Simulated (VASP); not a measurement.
A run of VASP 6.6.1:

The input INCAR:

```
SYSTEM = H3WCl4
PREC = Accurate
ENCUT = 600
EDIFF = 1E-6
ISMEAR = 0
SIGMA = 0.2
LREAL = .False.
LASPH = .True.
NELM = 80
ALGO = Fast
ISIF = 3
LWAVE = .False.
LCHARG = .False.
GGA = PE
IBRION = 2
NSW = 36
EDIFFG = -0.08
```

File KPOINTS:

```
Automatic mesh
0
Gamma
  3 3 3
  0 0 0
```

File POSCAR:

```
H3WCl4
1.0
    3.4500000000      1.9918584300      3.5900000000
   -3.4500000000      1.9918584300      3.5900000000
    0.0000000000     -3.9837168600      3.5900000000
H W Cl
3 1 4
Direct
    0.8130000000      0.8130000000      0.2150000000
    0.8130000000      0.2150000000      0.8130000000
    0.2150000000      0.8130000000      0.8130000000
    0.0000000000      0.0000000000      0.0000000000
    0.7860000000      0.7860000000      0.7860000000
    0.2530000000      0.7070000000      0.2530000000
    0.7070000000      0.2530000000      0.2530000000
    0.2530000000      0.2530000000      0.7070000000
```

Potentials or basis: VASP PAW PBE potentials, release 64 (H, W_sv, Cl).

Run with:

```console
$ cat potpaw_PBE.64/H/POTCAR potpaw_PBE.64/W_sv/POTCAR potpaw_PBE.64/Cl/POTCAR > POTCAR
$ mpirun -np 1 vasp_std > vasp.out
```

Hardware: 1 thread of Oxide Virtual Turin-like Processor (shared host).

Task: How long does it take, and how much memory?

Result: It took 31 min on 1 thread of Oxide Virtual Turin-like Processor, on a shared host, peak memory 0.35 GiB. Counts: scf iterations 336, k points 6, ion steps 34.
